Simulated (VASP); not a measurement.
Write the native input for VASP 6.6.1 that does the following.

* Task: single point
* Functional: r2SCAN
* Potentials or basis: VASP PAW PBE potentials, release 64 (La, Tl_d)
* Cutoff: 550 eV
* k mesh: 10 × 10 × 10
* Occupations: fermi-dirac, width 0.08 eV
* Spin: no spin polarisation
* Dipole correction: no
* Further INCAR settings: ALGO = Normal; EDIFF = 1e-06; NBANDS = 19

LaTl:

```xyz
2
Lattice="3.9776 0.0000 0.0000 0.0000 3.9776 0.0000 0.0000 0.0000 3.9776" Properties=species:S:1:pos:R:3 pbc="T T T"
La    0.0000    0.0000    0.0000
Tl    1.9888    1.9888    1.9888
```

One way to write it, as run:

POSCAR

```
LaTl
1.0
    3.9775620114      0.0000000000      0.0000000000
    0.0000000000      3.9775620114      0.0000000000
    0.0000000000      0.0000000000      3.9775620114
La Tl
1 1
Direct
    0.0000000000      0.0000000000      0.0000000000
    0.5000000000      0.5000000000      0.5000000000
```

INCAR.step1

```
SYSTEM = LaTl
PREC     = Accurate       ! precision mode
ENCUT    = 550            ! plane-wave cutoff, eV
ISMEAR   = -1             ! smearing method
SIGMA    = 0.08           ! smearing width, eV
LREAL    = .False.        ! projectors in reciprocal space
LASPH    = .True.         ! aspherical terms in the spheres
NELM     = 200            ! most SCF steps
NBANDS   = 19             ! bands
GGA      = PE             ! functional
ALGO     = Normal         ! electronic algorithm
EDIFF    = 1E-5           ! SCF threshold, eV
LWAVE    = .True.         ! write WAVECAR
LCHARG   = .False.        ! write CHGCAR
GGA_COMPAT= .False.      
LMAXMIX  = 6              ! l up to which the mixer works
```

INCAR.step2

```
SYSTEM = LaTl
PREC     = Accurate       ! precision mode
ENCUT    = 550            ! plane-wave cutoff, eV
EDIFF    = 1E-6           ! SCF threshold, eV
ISMEAR   = -1             ! smearing method
SIGMA    = 0.08           ! smearing width, eV
LREAL    = .False.        ! projectors in reciprocal space
LASPH    = .True.         ! aspherical terms in the spheres
NELM     = 200            ! most SCF steps
ALGO     = Normal         ! electronic algorithm
ISIF     = 2              ! what is computed and relaxed
LWAVE    = .False.        ! write WAVECAR
LCHARG   = .False.        ! write CHGCAR
METAGGA  = R2SCAN         ! meta-GGA
LMIXTAU  = .True.       
NBANDS   = 19             ! bands
ISTART   = 1            
GGA_COMPAT= .False.      
LMAXMIX  = 6              ! l up to which the mixer works
```

KPOINTS

```
regular mesh
0
Gamma
  10 10 10
  0 0 0
```

Potentials or basis: VASP PAW PBE potentials, release 64 (La, Tl_d).

Launch:

```bash
$ cat potpaw_PBE.64/La/POTCAR potpaw_PBE.64/Tl_d/POTCAR > POTCAR
$ cp INCAR.step1 INCAR
$ mpirun -np 1 vasp_std > vasp.out
$ cp INCAR.step2 INCAR
$ mpirun -np 1 vasp_std > vasp.out
```

It gave:

The pressure is -0.1 GPa and the band gap on the k mesh is zero (bands 12 and 13 overlap by 2.74 eV).

Caveat: the PAW data sets were made with another functional, which shifts forces and pressure a little; spin-orbit coupling is left out, which moves the levels of the heavy elements.

Run time: 8.5 min on 1 thread of AMD EPYC 7R43 64-Core Processor (Zen 3), on a shared host, peak memory 0.2 GiB.
